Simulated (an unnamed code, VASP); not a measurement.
# AlAs in VASP and in the unnamed code

The input POSCAR:

```
AlAs
1.0
    0.0000000000      2.8304000000      2.8304000000
    2.8304000000      0.0000000000      2.8304000000
    2.8304000000      2.8304000000      0.0000000000
As Al
1 1
Direct
    0.7500000000      0.7500000000      0.7500000000
    0.0000000000      0.0000000000      0.0000000000
```

Contents of INCAR.step1:

```
ALGO = Normal ; EDIFF = 1E-5
ENCUT = 400 ; GGA = PE
GGA_COMPAT = F ; ISIF = 2
ISMEAR = -1 ; LASPH = T
LCHARG = F ; LREAL = F
LWAVE = T ; NBANDS = 11
NELM = 120 ; PREC = Accurate
SIGMA = 0.05
```

INCAR.step2

```
AEXX = 0.25 ; ALGO = Normal
EDIFF = 1E-6 ; ENCUT = 400
GGA = PE ; GGA_COMPAT = F
HFSCREEN = 0.3 ; ISIF = 2
ISMEAR = -1 ; ISTART = 1
LASPH = T ; LCHARG = F
LHFCALC = T ; LREAL = F
LWAVE = F ; NBANDS = 11
NELM = 120 ; PREC = Accurate
PRECFOCK = Normal ; SIGMA = 0.05
```

KPOINTS

```
k-points
0
Gamma
  4 4 4
```

input.yaml

```yaml
crystal:
  lattice:
    - [0.0, 2.8304, 2.8304]
    - [2.8304, 0.0, 2.8304]
    - [2.8304, 2.8304, 0.0]
  atoms:
    - { symbol: As, position: [0.75, 0.75, 0.75] }
    - { symbol: Al, position: [0.0, 0.0, 0.0] }
hamiltonian:
  xc: { exchange: pbe, correlation: pbe, exx: { coeff: 0.25, omega: 0.3 } }
  pseudopotentials: { kind: paw }
kpoints:
  mp_grid: { grid: [4, 4, 4] }
  band_path:
    path:
      - [[0.0, 0.0, 0.0], [0.5, 0.0, 0.5], [0.5, 0.25, 0.75], [0.375, 0.375, 0.75], [0.0, 0.0, 0.0], [0.5, 0.5, 0.5], [0.625, 0.25, 0.625], [0.5, 0.25, 0.75], [0.5, 0.5, 0.5], [0.375, 0.375, 0.75]]
      - [[0.625, 0.25, 0.625], [0.5, 0.0, 0.5]]
    npoints: 4
scf:
  occupations: { method: fermi_dirac, width: 0.05 }
  n_extra_bands: 6
output:
  forces: true
  stress: true
  eigenvalues: true
  fatbands: false
```

Alike in both runs: functional PBE-based screened hybrid; k mesh 4 × 4 × 4; occupations fermi-dirac, width 0.05 eV; no spin polarisation.

|  | VASP | unnamed code |
| --- | --- | --- |
| version | VASP 6.6.1 | unnamed code |
| potentials or method | VASP PAW PBE potentials, release 64 (As, Al) | unnamed-code PAW |
| plane-wave cutoff (eV) | 400 | 420 |
| valence electrons in the cell | 8 | 18 |
| task | single point | band structure |

The unnamed code gave:

```
gap on the k mesh at the Fermi level (eV) : 1.92
least direct gap on the mesh (eV)         : 2.81
pressure (GPa)                            : 1.4
```

Which values does VASP return?

gap on the k mesh at the Fermi level (eV): 1.93; least direct gap on the mesh (eV): 2.78; pressure (GPa): 1.1.

VASP's potentials were made for PBE, not for PBE-based screened hybrid. VASP's potentials hold 8 valence electrons a cell and the unnamed code's 18, so a difference there can come from the potentials and not from the codes.

The k mesh is coarse, so the values compare programs but aren't converged.

How long it took:

|  | VASP | unnamed code |
| --- | --- | --- |
| wall time | not given | 132 s |
| run on | 1 core | 2 threads |
| processor | AMD EPYC 7R13 (Zen 3) | Intel Xeon at 2.7 GHz |
| launch command | `mpirun -np 1 vasp_std > vasp.out` | `dft run input.yaml --threads 2 --pin off --max-ram 5632MiB --backend cpu --events-out ev --progress --plain --runs-dir out` |

Each time is that of a single run on a shared host, so it is rough. A time includes anything else that the run computed. The unnamed code was a development build.
